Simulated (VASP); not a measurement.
# Si (Fd-3m) in VASP: a series of runs, part 2 of 2

VASP 6.6.1. Earlier steps stand in the parts before.

### 3 Relaxation of cell and atoms, PBE+D3(BJ)

Contents of INCAR:

```
PREC = Accurate
ENCUT = 500
EDIFF = 1E-7
ISMEAR = 0
SIGMA = 0.02
LREAL = False
LASPH = True
NELM = 120
ALGO = Normal
ISIF = 3
LWAVE = False
LCHARG = False
GGA = PE
IVDW = 12
IBRION = 2
NSW = 100
EDIFFG = -0.002
GGA_COMPAT = False
NELMIN = 4
```

Contents of KPOINTS:

```
regular mesh
0
Gamma
  12 12 12
```

Contents of POSCAR:

```
Si
1.0
    0.0000000000      2.7107384814      2.7107384814
    2.7107384814      0.0000000000      2.7107384814
    2.7107384814      2.7107384814      0.0000000000
Si
2
Direct
    0.0000000000      0.0000000000      0.0000000000
    0.2500000000      0.2500000000      0.2500000000
```

Potentials or basis: VASP PAW PBE potentials, release 64 (Si).

On the command line:

```
> cat potpaw_PBE.64/Si/POTCAR > POTCAR
> mpirun -np 1 vasp_std > vasp.out
```

OUTCAR:

```text
PREC = Accurate
   ENCUT = 500
   EDIFF = 1E-7
   ISMEAR = 0
   LREAL = False
   LASPH = True
   NELM = 120
   ISIF = 3
   GGA = PE
   IVDW = 12
   IBRION = 2
   NSW = 100
   EDIFFG = -0.002
   NELMIN = 4
 IVDW          = 12

 ion  position               nearest neighbor table
   1  0.000  0.000  0.000-   2 2.35   2 2.35   2 2.35   2 2.35
   2  0.250  0.250  0.250-   1 2.35   1 2.35   1 2.35   1 2.35

  LATTYP: Found a face centered cubic cell.
 ALAT       =     5.4214769628

  Lattice vectors:

 A1 = (   0.0000000000,   2.7107384814,   2.7107384814)
 A2 = (   2.7107384814,   0.0000000000,   2.7107384814)
 A3 = (   2.7107384814,   2.7107384814,   0.0000000000)

Analysis of symmetry for initial positions (statically):
=====================================================================
 Subroutine PRICEL returns:
 Original cell was already a primitive cell.

 Routine SETGRP: Setting up the symmetry group for a
 face centered cubic supercell.

 Subroutine GETGRP returns: Found 48 space group operations
 (whereof 24 operations were pure point group operations)
 out of a pool of 48 trial point group operations.

The static configuration has the point symmetry T_d .
 The point group associated with its full space group is O_h .

Analysis of symmetry for dynamics (positions and initial velocities):
[... 149 lines left out ...]
   NGX = 13   NGY = 13   NGZ = 13

--------------------------------------- Ionic step        1  -------------------------------------------

 number of electron       8.0000001 magnetization

 Free energy of the ion-electron system (eV)
  ---------------------------------------------------
  ext. energy  EPLUGINS =         0.00000000
  ---------------------------------------------------
  free energy    TOTEN  =       -10.84191004 eV

  energy without entropy =      -10.84191004  energy(sigma->0) =      -10.84191004

------------------------ aborting loop because EDIFF is reached ----------------------------------------

 Edisp (eV)   -0.63150

 E8    (eV) :    -0.2619
[... 71 lines left out ...]
--------------------------------------- Ionic step        3  -------------------------------------------

 number of electron       8.0000001 magnetization

 Free energy of the ion-electron system (eV)
  ---------------------------------------------------
  ext. energy  EPLUGINS =         0.00000000
  ---------------------------------------------------
  free energy    TOTEN  =       -10.84131417 eV

  energy without entropy =      -10.84131417  energy(sigma->0) =      -10.84131417

 E-fermi :   6.0310     XC(G=0):  -9.4329

 val. band max:        5.8872540191   @ k =   0.0000   0.0000   0.0000
 cond. band min:       6.4492498919   @ k =   0.4167   0.4167   0.0000
 fundamental gap:      0.5619958728
 Fermi energy:         6.0310269016

 k-point     1 :       0.0000    0.0000    0.0000
  band No.  band energies     occupation
      1      -6.1119      2.00000
      2       5.8873      2.00000
      3       5.8873      2.00000
      4       5.8873      2.00000
      5       8.4555      0.00000
      6       8.4555      0.00000
      7       8.4555      0.00000
      8       9.3313      0.00000
[... 243 lines left out ...]
 k-point    24 :      -0.4167    0.1667    0.0000
  band No.  band energies     occupation
      1      -3.4903      2.00000
      2      -0.8986      2.00000
      3       2.8856      2.00000
      4       4.2889      2.00000
      5       8.0790      0.00000
      6       9.9710      0.00000
      7      10.2872      0.00000
      8      13.8903      0.00000

 [... further k-points ...]

------------------------ aborting loop because EDIFF is reached ----------------------------------------

 Edisp (eV)   -0.63211

 E8    (eV) :    -0.2621
[... 25 lines left out ...]
  FREE ENERGIE OF THE ION-ELECTRON SYSTEM (eV)
  ---------------------------------------------------
  free  energy   TOTEN  =       -11.4734213961 eV

  energy  without entropy=      -11.4734213961  energy(sigma->0) =      -11.47342140

 reached required accuracy - stopping structural energy minimisation
```

OSZICAR:

```text
N       E                     dE             d eps       ncg     rms          rms(c)
DAV:   1     0.712253059219E+01    0.71225E+01   -0.32357E+03  1152   0.748E+02
DAV:   2    -0.107575375693E+02   -0.17880E+02   -0.17510E+02  1728   0.831E+01
DAV:   3    -0.110236605033E+02   -0.26612E+00   -0.26612E+00  1464   0.121E+01
[... 17 lines left out ...]
       N       E                     dE             d eps       ncg     rms          rms(c)
DAV:   1    -0.108413163434E+02   -0.34037E-03   -0.60351E-05  1384   0.447E-02    0.720E-03
DAV:   2    -0.108413151193E+02    0.12241E-05   -0.88574E-07  1568   0.661E-03    0.440E-03
DAV:   3    -0.108413141977E+02    0.92159E-06   -0.11355E-06  1392   0.545E-03    0.152E-03
DAV:   4    -0.108413141702E+02    0.27488E-07   -0.10882E-08   712   0.989E-04
   3 F= -.11473421E+02 E0= -.11473421E+02  d E =-.106202E-04
```

CONTCAR:

```text
Si
   1.00000000000000
    -0.0000000000000000    2.7098660826817564    2.7098660826817564
     2.7098660826817564   -0.0000000000000000    2.7098660826817564
     2.7098660826817564    2.7098660826817564    0.0000000000000000
  Si
     2
Direct
     0.0000000000000000    0.0000000000000000    0.0000000000000000
     0.2500000000000000    0.2500000000000000    0.2500000000000000

  0.00000000E+00  0.00000000E+00  0.00000000E+00
  0.00000000E+00  0.00000000E+00  0.00000000E+00
```

Wall time 42 s (1 thread of Intel Xeon (Emerald Rapids), shared host); peak memory 0.16 GiB.

Results:

| Property | Result |
| --- | --- |
| Free energy | -11.4734 eV |
| Relaxed volume | 19.90 Å³/atom |
| Relaxed cell | a = 3.832 Å, b = 3.832 Å, c = 3.832 Å, α = 60.00°, β = 60.00°, γ = 60.00° |
| Space group after relaxing (to 0.1 Å) | Fd-3m (No. 227) |
| Energy gained by relaxing | 0.0 meV/atom |
| Ionic steps | 3 |
| Pressure after relaxing | 0.0 GPa |
| Band gap on the k mesh | 0.56 eV (least direct gap 2.57 eV) |
| Dispersion energy per atom | -0.316 eV |

Final structure:
```
Si
1.0
     0.00000    2.70987    2.70987
     2.70987    0.00000    2.70987
     2.70987    2.70987    0.00000
Si
2
Cartesian
  0.0000 0.0000 0.0000
  1.3549 1.3549 1.3549
```

A k mesh can miss the band edges.

### 4 Single point, PBE+D3(BJ)

Contents of INCAR:

```
SYSTEM = Si
PREC     = Accurate       ! precision mode
ENCUT    = 500            ! plane-wave cutoff, eV
EDIFF    = 1E-6           ! SCF threshold, eV
ISMEAR   = 0              ! smearing method
SIGMA    = 0.02           ! smearing width, eV
LREAL    = .FALSE.        ! projectors in reciprocal space
LASPH    = .TRUE.         ! aspherical terms in the spheres
NELM     = 120            ! most SCF steps
ALGO     = Normal         ! electronic algorithm
ISIF     = 2              ! what is computed and relaxed
LWAVE    = .FALSE.        ! write WAVECAR
LCHARG   = .FALSE.        ! write CHGCAR
GGA      = PE             ! functional
IVDW     = 12             ! dispersion correction
NBANDS   = 11             ! bands
GGA_COMPAT= .FALSE.
```

Contents of KPOINTS:

```
regular mesh
0
G
  12 12 12
  0 0 0
```

POSCAR is that of step 3.

On the command line:

```
> cat potpaw_PBE.64/Si/POTCAR > POTCAR
> mpirun -np 1 vasp_std > vasp.out
```

Wall time 12 s (1 thread of Intel Xeon 8481C, shared host); peak memory 0.17 GiB.

It converged, with:

```yaml
Free_energy: -11.4734 eV
Pressure: -0.1 GPa
Band_gap_on_the_k_mesh: 0.56 eV (least direct gap 2.57 eV)
Dispersion_energy_per_atom: -0.316 eV
```

Levels at points of the mesh, in eV from the valence-band top:
```csv
k point,band 1,band 2,band 3,band 4,band 5,band 6,band 7,band 8
"(0.00, 0.00, 0.00)",-11.99,0.00,0.00,0.00,2.57,2.57,2.57,3.43
"(0.50, 0.00, 0.00)",-9.65,-6.99,-1.20,-1.20,1.56,3.34,3.34,7.74
"(0.50, 0.50, 0.00)",-7.83,-7.83,-2.86,-2.86,0.70,0.70,10.16,10.16
```

### 5 Overview

```tsv
task	cell	k mesh	gap on the mesh (eV)	pressure (GPa)
single point	a = 3.834 Å, angles 60.0°, 2 atoms	10 × 10 × 10	0.57	-0.1
relaxation of cell and atoms	relaxed from a = 3.834 Å, angles 60.0°, 2 atoms	12 × 12 × 12	0.56	0.0
single point	a = 3.834 Å, angles 60.0°, 2 atoms	12 × 12 × 12	0.56	-0.1
```

Alike in all rows: level PBE+D3(BJ); potentials or basis VASP PAW PBE potentials, release 64 (Si); no spin polarisation; cutoff (eV) 500; smearing gaussian 0.02 eV.

Total energies depend on the potentials used, so only differences within one code and one set of settings carry meaning.
